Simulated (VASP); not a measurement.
Wanted: the native input for a VASP 6.6.1 run.

```
Task                   : single point
Functional             : PBE
Potentials or basis    : VASP PAW PBE potentials, release 64 (Ca_sv, Sc_sv, C)
Cutoff                 : 520 eV
k mesh                 : 2 × 2 × 4
Occupations            : gaussian, width 0.1 eV
Spin                   : no spin polarisation
Dipole correction      : no
Further INCAR settings : ALGO = Normal; EDIFF = 1e-06; NBANDS = 45
```

The structure of Ca2ScC lies in POSCAR:

```
Ca2ScC
1.0
    7.6360106528      0.0000000000      0.0000000000
    0.0000000000      7.6360106528      0.0000000000
    0.0000000000      0.0000000000      4.2905738891
Ca Sc C
4 2 2
Direct
    0.2096558071      0.5000000000      0.5000000000
    0.5000000000      0.2096558071      0.0000000000
    0.7903441929      0.5000000000      0.5000000000
    0.5000000000      0.7903441929      0.0000000000
    0.0000000000      0.0000000000      0.2500000000
    0.0000000000      0.0000000000      0.7500000000
    0.5000000000      0.5000000000      0.0000000000
    0.5000000000      0.5000000000      0.5000000000
```

The input as run:

INCAR

```
SYSTEM = Ca2ScC
PREC = Accurate
ENCUT = 520
EDIFF = 1E-6
ISMEAR = 0
SIGMA = 0.1
LREAL = .False.
LASPH = .True.
NELM = 80
ALGO = Normal
ISIF = 2
LWAVE = .False.
LCHARG = .True.
GGA = PE
LELF = .True.
LVHAR = .True.
NBANDS = 45
```

KPOINTS

```
regular mesh
0
Gamma
  2 2 4
  0 0 0
```

Potentials or basis: VASP PAW PBE potentials, release 64 (Ca_sv, Sc_sv, C).

Run with:

```console
$ cat potpaw_PBE.64/Ca_sv/POTCAR potpaw_PBE.64/Sc_sv/POTCAR potpaw_PBE.64/C/POTCAR > POTCAR
$ mpirun -np 1 vasp_std > vasp.out
```

Results of the run:

```yaml
Pressure: 0.5 GPa
Largest_force: 0.070 eV/Å
Band_gap_on_the_k_mesh: zero (bands 35 and 36 overlap by 0.97 eV)
```

Caveat: the k points lie up to 0.41 Å⁻¹ apart, too coarse for converged energies and pressures of a metal.

It took 88 s on 1 thread of Intel(R) Xeon(R) 6975P-C (Granite Rapids) (shared host), peak memory 0.37 GiB.
